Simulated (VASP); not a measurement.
A run of VASP 6.6.1:

Contents of POSCAR:

```
Pa
1.0
   -1.9625000000      1.9625000000      1.6190000000
    1.9625000000     -1.9625000000      1.6190000000
    1.9625000000      1.9625000000     -1.6190000000
Pa
1
Cartesian
    0.0000000000      0.0000000000      0.0000000000
```

INCAR.step1

```
SYSTEM = Pa
  PREC = Accurate
  ENCUT = 520
  EDIFF = 1E-7
  ISMEAR = 1
  SIGMA = 0.1
  LREAL = .False.
  LASPH = .True.
  NELM = 60
  ALGO = Normal
  ISIF = 2
  LWAVE = .False.
  LCHARG = .True.
  LMAXMIX = 6
  GGA = OR
  LUSE_VDW = .True.
  AGGAC = 0.0
  NBANDS = 12
```

File KPOINTS.step1:

```
regular mesh
0
Gamma
  11 11 11
  0 0 0
```

INCAR.step2

```
SYSTEM = Pa
  PREC = Accurate
  ENCUT = 520
  EDIFF = 1E-7
  ISMEAR = -5
  SIGMA = 0.1
  LREAL = .False.
  LASPH = .True.
  NELM = 60
  ALGO = Normal
  ISIF = 2
  LWAVE = .False.
  LCHARG = .False.
  LMAXMIX = 6
  GGA = OR
  LUSE_VDW = .True.
  AGGAC = 0.0
  LORBIT = 11
  NBANDS = 12
  NEDOS = 2001
  ICHARG = 11
```

Contents of KPOINTS.step2:

```
regular mesh
0
Gamma
  17 17 17
  0 0 0
```

Potentials or basis: VASP PAW PBE potentials, release 64 (Pa).

Launch:

```sh
$ cat potpaw_PBE.64/Pa/POTCAR > POTCAR
$ cp INCAR.step1 INCAR
$ cp KPOINTS.step1 KPOINTS
$ mpirun -np 1 vasp_std > vasp.out
$ cp INCAR.step2 INCAR
$ cp KPOINTS.step2 KPOINTS
$ mpirun -np 1 vasp_std > vasp.out
```

Hardware: 1 thread of Intel(R) Xeon(R) Platinum 8488C (Sapphire Rapids), with other jobs on the host.

Problem. How long does it take, and how much memory?

Solution. Run time: 80 s on 1 thread of Intel(R) Xeon(R) Platinum 8488C (Sapphire Rapids), on a shared host, peak memory 0.4 GiB. Counts: k points 405.
